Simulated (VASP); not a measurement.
Runs of VASP 6.6.1 on SnTe. The structure is that of space group Fm-3m (No. 225), or close to it. The cells are those of the table. 

```tsv
task	level	potentials or basis	cell	k mesh	cutoff (eV)	gap on the mesh (eV)	pressure (GPa)
electric field gradients	PBEsol	VASP PAW PBE potentials, release 64 (Sn_d, Te)	a = 4.456 Å, angles 60.0°, 2 atoms	3 × 3 × 3	400	-	(a)
relaxation of the atoms	PBEsol	VASP PAW PBE potentials, release 64 (Sn_d, Te)	atoms relaxed from a = 4.456 Å, angles 60.0°, 2 atoms	8 × 8 × 8	450	(b)	-0.3
relaxation of the atoms	PBEsol	VASP PAW PBE potentials, release 64 (Sn_d, Te)	atoms relaxed from a = 4.426 Å, angles 60.0°, 2 atoms	8 × 8 × 8	450	0.20	0.7
electric field gradients	LDA	VASP PAW LDA potentials, release 64 (Sn_d, Te)	a = 4.456 Å, angles 60.0°, 2 atoms	8 × 8 × 8	400	0.12	-1.4
```

Alike in all rows: no spin polarisation; smearing fermi-dirac 0.02 eV.

Problem. Estimate the missing entries.

Solution. (a) -0.4; (b) 0.14.

Caveats: some runs use coarse meshes; spin-orbit coupling is left out, which moves the levels of the heavy elements; the PAW data sets were made with another functional, which shifts forces and pressure a little (at least some runs); semilocal functionals underestimate gaps, and a narrow one can read as zero (at least some runs); the relaxation stopped at its first step, so nothing moved (at least some runs).

A k mesh can miss the band edges, and the runs leave out spin-orbit coupling on Sn, Te.

Time and hardware: 4 timed runs behind this (inputs of 2 atoms) took 10 to 26 s of wall time each, on one MPI rank of Intel Xeon (Emerald Rapids) or Intel Xeon 8481C. Launch command: `mpirun -np 1 vasp_std > vasp.out`. The hosts were shared with other jobs.
